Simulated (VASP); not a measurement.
# Al (P6/mmm) in VASP: a series of runs

Runs on Al. Level: LDA. Tasks: single point, relaxation of cell and atoms.

All numbers are computed with VASP 6.6.1; they aren't measurements. Logs are shortened: lines on timing, memory, paths and dates and some standing lists are left out, and cuts for length are marked.

## (1) The cell of the first run

Symmetry: P6/mmm, No. 191, hexagonal system. The conventional cell has a = 4.636 Å, b = 4.636 Å, c = 2.869 Å, α = 90.00°, β = 90.00°, γ = 120.00°. Al (site symmetry 6/mmm) has 14 Al at 2.87 to 3.04 Å within 3.8 Å. Al (site symmetry -6m2) has 11 Al at 2.68 to 3.04 Å within 3.5 Å.

## (2) Single point, LDA (volume scaled by 1.08)

INCAR reads:

```
ALGO = Normal
EDIFF = 1E-6
ENCUT = 520
ISIF = 2
ISMEAR = -1
LASPH = T
LCHARG = T
LELF = T
LREAL = F
LVHAR = T
LWAVE = F
NBANDS = 12
NELM = 100
PREC = Accurate
SIGMA = 0.1
```

KPOINTS reads:

```
k-points
0
Gamma
  9 9 13
```

POSCAR reads:

```
Al
1.0
    4.6362244200      0.0000000000      0.0000000000
   -2.3181122100      4.0150881254      0.0000000000
    0.0000000000      0.0000000000      2.8685037782
Al
3
Direct
    1.0000000000      1.0000000000      0.0000000000
    0.3333333333      0.6666666667      0.5000000000
    0.6666666667      0.3333333333      0.5000000000
```

Potentials or basis: VASP PAW LDA potentials, release 64 (Al).

Started as:

```bash
> cat potpaw_LDA.64/Al/POTCAR > POTCAR
> mpirun -np 1 vasp_std > vasp.out
```

OUTCAR:

```text
EDIFF = 1E-6
   ENCUT = 520
   ISIF = 2
   ISMEAR = -1
   LASPH = T
   LREAL = F
   NELM = 100
   PREC = Accurate

 ion  position               nearest neighbor table
   1  0.000  0.000  0.000-   2 3.04   3 3.04   2 3.04   3 3.04   3 3.04   3 3.04   2 3.04   2 3.04
                             3 3.04   3 3.04   2 3.04   2 3.04
   2  0.333  0.667  0.500-   3 2.68   3 2.68   3 2.68   1 3.04   1 3.04   1 3.04   1 3.04   1 3.04
                             1 3.04
   3  0.667  0.333  0.500-   2 2.68   2 2.68   2 2.68   1 3.04   1 3.04   1 3.04   1 3.04   1 3.04
                             1 3.04

  LATTYP: Found a hexagonal cell.
 ALAT       =     4.6362244200
 C/A-ratio  =     0.6187154715

  Lattice vectors:

 A1 = (   4.6362244200,   0.0000000000,   0.0000000000)
 A2 = (  -2.3181122100,   4.0150881254,   0.0000000000)
 A3 = (   0.0000000000,   0.0000000000,   2.8685037782)

Analysis of symmetry for initial positions (statically):
=====================================================================
 Subroutine PRICEL returns:
 Original cell was already a primitive cell.

 Routine SETGRP: Setting up the symmetry group for a
 hexagonal supercell.

 Subroutine GETGRP returns: Found 24 space group operations
 (whereof 24 operations were pure point group operations)
 out of a pool of 24 trial point group operations.

The static configuration has the point symmetry D_6h.

Analysis of symmetry for dynamics (positions and initial velocities):
=====================================================================
 Subroutine PRICEL returns:
 Original cell was already a primitive cell.

 Routine SETGRP: Setting up the symmetry group for a
 hexagonal supercell.

 Subroutine GETGRP returns: Found 24 space group operations
 (whereof 24 operations were pure point group operations)
 out of a pool of 24 trial point group operations.

The dynamic configuration has the point symmetry D_6h.

 Subroutine INISYM returns: Found 24 space group operations
 (whereof 24 operations are pure point group operations),
 and found     1 'primitive' translations

----------------------------------------------------------------------------------------

                                     Primitive cell

  volume of cell :      53.3968

  direct lattice vectors                    reciprocal lattice vectors
     4.636224420  0.000000000  0.000000000     0.215692751  0.124530268  0.000000000
    -2.318112210  4.015088125  0.000000000     0.000000000  0.249060536  0.000000000
     0.000000000  0.000000000  2.868503778     0.000000000  0.000000000  0.348613799

  length of vectors
     4.636224420  4.636224420  2.868503778     0.249060536  0.249060536  0.348613799

  position of ions in fractional coordinates (direct lattice)
     0.000000000  0.000000000  0.000000000
     0.333333333  0.666666667  0.500000000
     0.666666667  0.333333333  0.500000000

  ion indices of the primitive-cell ions
   primitive index   ion index
                 1           1
                 2           2
                 3           3

----------------------------------------------------------------------------------------

 KPOINTS: k-points

Automatic generation of k-mesh.
 Grid dimensions read from file:
 generate k-points for:    9    9   13

 Generating k-lattice:

  Cartesian coordinates                     Fractional coordinates (reciprocal lattice)
     0.023965861  0.013836696  0.000000000     0.111111111  0.000000000  0.000000000
     0.000000000  0.027673393  0.000000000     0.000000000  0.111111111  0.000000000
     0.000000000  0.000000000  0.026816446     0.000000000  0.000000000  0.076923077

  Length of vectors
     0.027673393  0.027673393  0.026816446

  Shift w.r.t. Gamma in fractional coordinates (k-lattice)
     0.000000000  0.000000000  0.000000000

 Subroutine IBZKPT returns following result:
 ===========================================

 Found     84 irreducible k-points:

 Following reciprocal coordinates:
            Coordinates               Weight
  0.000000  0.000000  0.000000      1.000000
  0.111111  0.000000  0.000000      6.000000
  0.222222  0.000000  0.000000      6.000000
  0.333333  0.000000  0.000000      6.000000
  0.444444  0.000000  0.000000      6.000000
  0.111111  0.111111  0.000000      6.000000
[... 16 lines left out ...]
  0.333333  0.222222  0.076923     24.000000
  0.333333  0.333333  0.076923      4.000000
 [... further k-points ...]
   k-points           NKPTS =     84   k-points in BZ     NKDIM =     84   number of bands    NBANDS=     12
   number of dos      NEDOS =    301   number of ions     NIONS =      3
   total plane-waves  NPLWV =  31104
   dimension x,y,z NGX =    36 NGY =   36 NGZ =   24
   dimension x,y,z NGXF=    72 NGYF=   72 NGZF=   48
   ions per type =               3
   NGX,Y,Z   is equivalent  to a cutoff of  12.91, 12.91, 13.91 a.u.
   NGXF,Y,Z  is equivalent  to a cutoff of  25.82, 25.82, 27.82 a.u.
 SYSTEM =  unknown system
   PREC   = accura    normal or accurate (medium, high low for compatibility)
   ISTART =      0    job   : 0-new  1-cont  2-samecut
   ICHARG =      2    charge: 1-file 2-atom 10-const
   ISPIN  =      1    spin polarized calculation?
   LNONCOLLINEAR =      F non collinear calculations
   LSORBIT =      F    spin-orbit coupling
   LASPH  =      T    aspherical Exc in radial PAW
   ENCUT  =  520.0 eV  38.22 Ry    6.18 a.u.   8.62  8.62  5.33*2*pi/ulx,y,z
   NELM   =    100;   NELMIN=  2; NELMDL= -5     # of ELM steps
   EDIFF  = 0.1E-05   stopping-criterion for ELM
   LREAL  =      F    real-space projection
   EDIFFG = 0.1E-04   stopping-criterion for IOM
   NSW    =      0    number of steps for IOM
   IBRION =     -1    ionic relax: 0-MD 1-quasi-New 2-CG
   NFREE  =      0    steps in history (QN), initial steepest desc. (CG)
   ISIF   =      2    stress and relaxation
   ISYM   =      2    0-nonsym 1-usesym 2-fastsym
   POTIM  = 0.5000    time-step for ionic-motion
   TEBEG  =    0.0;   TEEND  =   0.0 temperature during run
   PSTRESS=    0.0 pullay stress
   NELECT =       9.0000    total number of electrons
   NUPDOWN=      -1.0000    fix difference up-down
   EMIN   =  10.00;   EMAX   =-10.00  energy-range for DOS
   EFERMI =   0.00;   METHOD = LEGACY
   ISMEAR =    -1;   SIGMA  =   0.10  broadening in eV -4-tet -1-fermi 0-gaus
   EFERMI_NEDOS =   21; number of points for ismear=-14 and -15
   IALGO  =     38    algorithm
   IMIX   =      4    mixing-type and parameters
     AMIX     =   0.40;   BMIX     =  1.00
     AMIX_MAG =   1.60;   BMIX_MAG =  1.00
  volume/ion in A,a.u.               =      17.80       120.11
  Fermi-wavevector in a.u.,A,eV,Ry     =   0.904310  1.708898 11.126527  0.817777
  Thomas-Fermi vector in A             =   2.027741
   LORBIT       =      0    0 simple, 1 ext, 2 COOP (PROOUT), +10 PAW based schemes
   GGA     = CA    functional components
   LHFCALC =     F    Hartree Fock is set to
   AEXX    =    0.0000 exact exchange contribution
   IVDW    =     0    specifies the selected vdW correction
   LEPSILON=     F    determine dielectric tensor
   LRPA    =     F    only Hartree local field effects (RPA)
 non-spin polarized calculation
  energy-cutoff  :      520.00
  volume of cell :       53.40
 maximum number of plane-waves:      1456
 NGX is ok and might be reduce to    36
   NGX = 17   NGY = 17   NGZ = 11

 number of electron       9.0000000 magnetization

 Free energy of the ion-electron system (eV)
  ---------------------------------------------------
  ext. energy  EPLUGINS =         0.00000000
  ---------------------------------------------------
  free energy    TOTEN  =       -12.15823422 eV

  energy without entropy =      -12.10746523  energy(sigma->0) =      -12.13284973

 E-fermi :   6.9875     XC(G=0): -10.0616

 val. band max:        6.9865231572   @ k =   0.4444   0.0000   0.4615
 cond. band min:       7.0083846549   @ k =   0.1111   0.0000   0.1538
 fundamental gap:      0.0218614977
 Fermi energy:         6.9875486656

 k-point     1 :       0.0000    0.0000    0.0000
  band No.  band energies     occupation
      1      -3.5695      2.00000
      2       5.1127      2.00000
      3       5.1127      2.00000
      4       5.2141      2.00000
      5       5.2141      2.00000
      6       5.6482      2.00000
      7       5.7608      1.99999
      8      12.9936      0.00000
      9      14.0561      0.00000
     10      20.1696      0.00000
     11      20.2011      0.00000
     12      20.3832      0.00000

 k-point     2 :       0.1111    0.0000    0.0000
  band No.  band energies     occupation
      1      -3.4564      2.00000
      2       3.4951      2.00000
      3       4.3200      2.00000
      4       4.6230      2.00000
      5       6.2173      1.99910
      6       6.6222      1.94950
      7       7.3863      0.03640
      8      13.0904      0.00000
      9      14.1390      0.00000
     10      18.7384      0.00000
     11      18.8024      0.00000
     12      19.1637      0.00000

 k-point     3 :       0.2222    0.0000    0.0000
  band No.  band energies     occupation
      1      -3.1176      2.00000
      2       1.8736      2.00000
      3       3.6893      2.00000
      4       3.9734      2.00000
      5       7.4786      0.01463
      6       7.8815      0.00026
      7       9.5613      0.00000
      8      13.3810      0.00000
      9      14.3450      0.00000
     10      16.6930      0.00000
     11      16.8748      0.00000
     12      17.7450      0.00000

 k-point     4 :       0.3333    0.0000    0.0000
  band No.  band energies     occupation
      1      -2.5547      2.00000
      2       0.4493      2.00000
      3       3.2687      2.00000
      4       3.5322      2.00000
      5       8.9475      0.00000
      6       9.3271      0.00000
      7      11.8776      0.00000
      8      13.8657      0.00000
      9      14.1776      0.00000
     10      14.5379      0.00000
     11      15.4961      0.00000
     12      16.4880      0.00000

 k-point     5 :       0.4444    0.0000    0.0000
  band No.  band energies     occupation
      1      -1.7702      2.00000
      2      -0.7670      2.00000
      3       3.0584      2.00000
      4       3.3101      2.00000
      5      10.6144      0.00000
      6      10.9308      0.00000
      7      12.5046      0.00000
      8      12.6553      0.00000
      9      14.1668      0.00000
     10      14.5444      0.00000
     11      15.4207      0.00000
     12      15.4617      0.00000
[... 228 lines left out ...]
      1      -1.1222      2.00000
      2      -1.0935      2.00000
      3       1.8661      2.00000
      4       4.7992      2.00000
      5      10.3564      0.00000
      6      10.5410      0.00000
      7      12.7789      0.00000
      8      12.8783      0.00000
      9      13.3170      0.00000
     10      13.6144      0.00000
     11      15.6411      0.00000
     12      15.9778      0.00000

 k-point    22 :       0.2222    0.2222    0.0769
  band No.  band energies     occupation
      1      -2.1130      2.00000
      2       0.8703      2.00000
      3       0.8941      2.00000
      4       6.6501      1.93382
      5       6.7756      1.78562
      6      11.9739      0.00000
      7      12.0964      0.00000
      8      12.3609      0.00000
      9      12.5772      0.00000
     10      15.0038      0.00000
     11      15.3208      0.00000
     12      17.0552      0.00000

 k-point    23 :       0.3333    0.2222    0.0769
  band No.  band energies     occupation
      1      -1.3309      2.00000
      2      -0.3307      2.00000
      3       0.6626      2.00000
      4       6.4997      1.98490
      5       8.3932      0.00000
      6      10.2533      0.00000
      7      12.9321      0.00000
      8      13.3255      0.00000
      9      13.8707      0.00000
     10      14.7936      0.00000
     11      15.3025      0.00000
     12      16.0537      0.00000

 k-point    24 :       0.3333    0.3333    0.0769
  band No.  band energies     occupation
      1      -0.4691      2.00000
      2      -0.4277      2.00000
      3      -0.4277      2.00000
      4       8.1470      0.00002
      5       8.3629      0.00000
      6       8.3629      0.00000
      7      13.5145      0.00000
      8      13.5145      0.00000
      9      13.7859      0.00000
     10      16.1396      0.00000
     11      16.1396      0.00000
     12      16.3530      0.00000

 [... further k-points ...]
[... 5 lines left out ...]
  --------------------------------------------------------------------------------------
  -------------------------------------------------------------------------------------
  Total       -1.3537119     -1.3537119     -2.0444914      0.0000000     -0.0000000      0.0000000
  in kB      -40.6183112    -40.6183112    -61.3452470      0.0000000     -0.0000000      0.0000000
  external PRESSURE =     -47.5272898 kB  Pullay stress =       0.0000000 kB

 VOLUME and BASIS-vectors are now :
 -----------------------------------------------------------------------------
  energy-cutoff  :      520.00
  volume of cell :       53.40
      direct lattice vectors                 reciprocal lattice vectors
     4.636224420  0.000000000  0.000000000     0.215692751  0.124530268  0.000000000
    -2.318112210  4.015088125  0.000000000     0.000000000  0.249060536  0.000000000
     0.000000000  0.000000000  2.868503778     0.000000000  0.000000000  0.348613799

 POSITION                                       TOTAL-FORCE (eV/Angst)
 -----------------------------------------------------------------------------------
      0.00000      0.00000      0.00000        -0.000000      0.000000      0.000000
     -0.00000      2.67673      1.43425        -0.000000      0.000000     -0.000000
      2.31811      1.33836      1.43425         0.000000      0.000000      0.000000
 -----------------------------------------------------------------------------------
    total drift:                               -0.000000     -0.000000     -0.000000

  FREE ENERGIE OF THE ION-ELECTRON SYSTEM (eV)
  ---------------------------------------------------
  free  energy   TOTEN  =       -12.1582342216 eV

  energy  without entropy=      -12.1074652315  energy(sigma->0) =      -12.13284973
```

Wall time 22 s (1 thread of AMD EPYC 9R14 (Zen 4), shared host); peak memory 0.14 GiB.

What came out:

```yaml
Free_energy: -12.1582 eV
Pressure: -4.8 GPa
```

Caveat: the cell differs from its parent crystal (volume scaled by 1.08).

## (3) Relaxation of cell and atoms, LDA

This run uses another cell than the first one, of 16.60 Å³/atom, 0.933 times its volume.

INCAR reads:

```
PREC     = Accurate       # precision mode
ENCUT    = 600            # plane-wave cutoff, eV
EDIFF    = 1E-6           # SCF threshold, eV
ISMEAR   = -1             # smearing method
SIGMA    = 0.1            # smearing width, eV
LREAL    = False          # projectors in reciprocal space
LASPH    = True           # aspherical terms in the spheres
NELM     = 60             # most SCF steps
ALGO     = Normal         # electronic algorithm
ISIF     = 3              # what is computed and relaxed
LWAVE    = False          # write WAVECAR
LCHARG   = False          # write CHGCAR
GGA      = CA             # functional
IBRION   = 2              # ionic algorithm
NSW      = 80             # ionic steps
EDIFFG   = -0.01          # ionic threshold
```

KPOINTS reads:

```
regular mesh
0
Gamma
  8 8 11
```

POSCAR reads:

```
Al
1.0
    4.5439481664      0.0000000000      0.0000000000
   -2.2719740832      3.9351745456      0.0000000000
    0.0000000000      0.0000000000      2.7854402260
Al
3
Direct
    0.0000000000      0.0000000000      0.0000000000
    0.3333333333      0.6666666667      0.5000000000
    0.6666666667      0.3333333333      0.5000000000
```

Potentials or basis: VASP PAW LDA potentials, release 64 (Al).

Started as:

```bash
> cat potpaw_LDA.64/Al/POTCAR > POTCAR
> mpirun -np 1 vasp_std > vasp.out
```

It took 28 s on 1 thread of AMD EPYC 9R14 (Zen 4), shared host; peak memory 0.13 GiB.

The run converged. Its results:

* Free energy: -12.2217 eV
* Relaxed volume: 16.49 Å³/atom
* Relaxed cell: a = 4.520 Å, b = 4.520 Å, c = 2.797 Å, α = 90.00°, β = 90.00°, γ = 120.00°
* Space group after relaxing (to 0.05 Å): P6/mmm (No. 191)
* Energy gained by relaxing: 0.3 meV/atom
* Ionic steps: 5
* Pressure after relaxing: 0.0 GPa

Step by step:
```tsv
step	energy change (eV)	largest force (eV/Å)	pressure (GPa)	volume (Å³)
1	0.0000	0.0000	-0.50	49.81
2	-0.0008	0.0000	0.05	49.43
3	-0.0008	0.0000	0.08	49.41
4	-0.0009	0.0000	0.06	49.43
5	-0.0010	0.0000	0.01	49.48
```

Final structure:
```
Al
1.0
     4.51971    0.00000    0.00000
    -2.25986    3.91419    0.00000
     0.00000    0.00000    2.79688
Al
3
Direct
  0.00000 0.00000 0.00000
  0.33333 0.66667 0.50000
  0.66667 0.33333 0.50000
```

Levels at points of the mesh, in eV from the Fermi level:
| k point | band 1 | band 2 | band 3 | band 4 | band 5 | band 6 | band 7 | band 8 |
| --- | --- | --- | --- | --- | --- | --- | --- | --- |
| (0.00, 0.00, 0.00) | -11.12 | -2.10 | -2.10 | -2.00 | -2.00 | -1.21 | -1.10 | 6.34 |
| (0.50, 0.00, 0.00) | -8.74 | -8.71 | -4.28 | -3.82 | 4.49 | 4.78 | 5.02 | 5.15 |
